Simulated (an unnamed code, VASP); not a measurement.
One calculation of Si3Ni4, two programs

```
Si Ni
1.0
    -6.02024    0.13543   -0.08190
    -3.14545    3.14406   -4.81832
    -3.00103   -2.89124   -4.73710
Si Ni
6 8
Direct
  0.70150 0.34387 0.79751
  0.13871 0.29150 0.86038
  0.63881 0.79154 0.36027
  0.20143 0.84397 0.29739
  0.11479 0.44800 0.38461
  0.61478 0.94799 0.88461
  0.45053 0.60695 0.04765
  0.87623 0.54067 0.12278
  0.37607 0.04057 0.62295
  0.95055 0.10693 0.54770
  0.85846 0.70029 0.64072
  0.28182 0.64952 0.71684
  0.78164 0.14951 0.21710
  0.35842 0.20034 0.14072
```

Alike in both runs: task single point; functional PBE; k mesh 7 × 7 × 7; occupations gaussian, width 0.1 eV; no spin polarisation.

```csv
,VASP,unnamed code
version,VASP 6.6.1,unnamed code
potentials or method,"VASP PAW PBE potentials, release 64 (Si, Ni)","scalar-relativistic, plane waves, PAW"
plane-wave cutoff (eV),520,420
valence electrons in the cell,104,168
```

```csv
,VASP,unnamed code,unnamed code less VASP
gap on the k mesh at the Fermi level (eV),none,none,-
pressure (GPa),0.2,0.1,-0.09
"traceless stress, the component that is largest in VASP (GPa)",-0.20,-0.22,-0.021
rms of the force components (eV/Å),0.019,0.018,-0.0015
```

Atom by atom the forces differ by 0.005 eV/Å (rms over components). A gap of «none» marks a metal or a gap that the smearing closes. VASP's potentials hold 104 valence electrons a cell and the unnamed code's 168, so a difference there can come from the potentials and not from the codes.

Cost of the runs:

|  | VASP | unnamed code |
| --- | --- | --- |
| wall time | not given | 117 s |
| run on | 2 cores (one MPI rank each) | 4 threads |
| processor | AMD EPYC 9R45 (Zen 5) | Arm Neoverse V2 |
| launch command | `mpirun -np 2 vasp_std > vasp.out` | `dft run input.yaml --threads 4 --pin off --max-ram 9216MiB --backend cpu --events-out ev --progress --plain --runs-dir out` |

Each run was timed once on a shared host, so it is rough. A run may also have computed things that aren't shown. The unnamed code was a development build.
